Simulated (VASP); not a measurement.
Write the native input for VASP 6.6.1 that does the following.

* Task: single point
* Functional: PBE
* Dispersion: D3(BJ)
* Potentials or basis: VASP PAW PBE potentials, release 64 (Se, Mo_sv)
* Cutoff: 400 eV
* k mesh: 9 × 9 × 1
* Occupations: gaussian, width 0.02 eV
* Spin: no spin polarisation
* Dipole correction: yes
* Further INCAR settings: ALGO = Normal; EDIFF = 1e-06; NBANDS = 20; NELMDL = -8

The structure of MoSe2 lies in POSCAR:

```
MoSe2
1.0
    3.3260000000      0.0000000000      0.0000000000
   -1.6630000000      2.8804004930      0.0000000000
    0.0000000000      0.0000000000     32.6832869434
Se Mo
2 1
Direct
    0.3333333333      0.6666666667      0.4496264475
    0.3333333333      0.6666666667      0.5503507108
    0.0000000000      0.0000000000      0.4999876645
```

One way to write it, as run:

INCAR

```
PREC = Accurate ; ENCUT = 400
EDIFF = 1E-6 ; ISMEAR = 0
SIGMA = 0.02 ; LREAL = F
LASPH = T ; NELM = 120
ALGO = Normal ; ISIF = 2
LWAVE = F ; LCHARG = T
LDIPOL = T ; IDIPOL = 3
DIPOL = 0.5 0.5 0.500 ; GGA = PE
IVDW = 12 ; LELF = T
LVHAR = T ; LVACPOTAV = T
NBANDS = 20 ; GGA_COMPAT = F
NELMDL = -8
```

KPOINTS

```
regular mesh
0
Gamma
  9 9 1
```

Potentials or basis: VASP PAW PBE potentials, release 64 (Se, Mo_sv).

The run is started by

```sh
$ cat potpaw_PBE.64/Se/POTCAR potpaw_PBE.64/Mo_sv/POTCAR > POTCAR
$ mpirun -np 1 vasp_std > vasp.out
```

Results of the run:

```yaml
Largest_force: 0.268 eV/Å
Band_gap_on_the_k_mesh: 1.40 eV
Dispersion_energy_per_atom: -0.340 eV
Ionisation_potential_of_the_upper_face: 5.37 eV
```

Wall time 89 s on 1 thread of Intel(R) Xeon(R) Platinum 8259CL CPU @ 2.50GHz (Skylake/Cascade Lake), on a shared host, peak memory 0.36 GiB.
